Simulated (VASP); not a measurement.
Runs of VASP 6.6.1 on HfB. The structure is that of space group Fm-3m (No. 225), or close to it. The cells are those of the table. 

```tsv
cell	gap on the mesh (eV)	pressure (GPa)
a = 3.226, b = 3.226, c = 3.185 Å, angles 60.4, 60.4, 59.2°, 2 atoms	none	46.6
a = 3.186, b = 3.186, c = 3.103 Å, angles 60.9, 60.9, 58.3°, 2 atoms	none	66.4
a = 3.349 Å, angles 60.0°, 2 atoms	none	12.2
a = 3.103 Å, angles 60.0°, 2 atoms	none	(a)
```

Alike in all rows: task single point; level PBE; potentials or basis VASP PAW PBE potentials, release 64 (Hf_pv, B); no spin polarisation; k mesh 18 × 18 × 18; cutoff (eV) 500; smearing gaussian 0.15 eV.

Question: Estimate the missing entries.

Answer: (a) 87.5.

Caveats: spin-orbit coupling is left out, which moves the levels of the heavy elements; an odd number of electrons without spin polarisation forces a metal; a magnetic or distorted state may lie lower; the cell stands under pressure (at least some runs); the stress differs along the axes, from 36 to 52 GPa (at least some runs); the stress differs along the axes, from 43 to 78 GPa (at least some runs).

A k mesh can miss the band edges, and the runs leave out spin-orbit coupling on Hf.

A gap of «none» marks levels without a gap at the run's occupations.

Timing: 4 timed runs behind this (PBE single point; inputs of 2 atoms) took 31 s to 1.7 min of wall time each, on one MPI rank of Intel Xeon 8481C. Launch command: `mpirun -np 1 vasp_std > vasp.out`. The hosts were shared with other jobs.
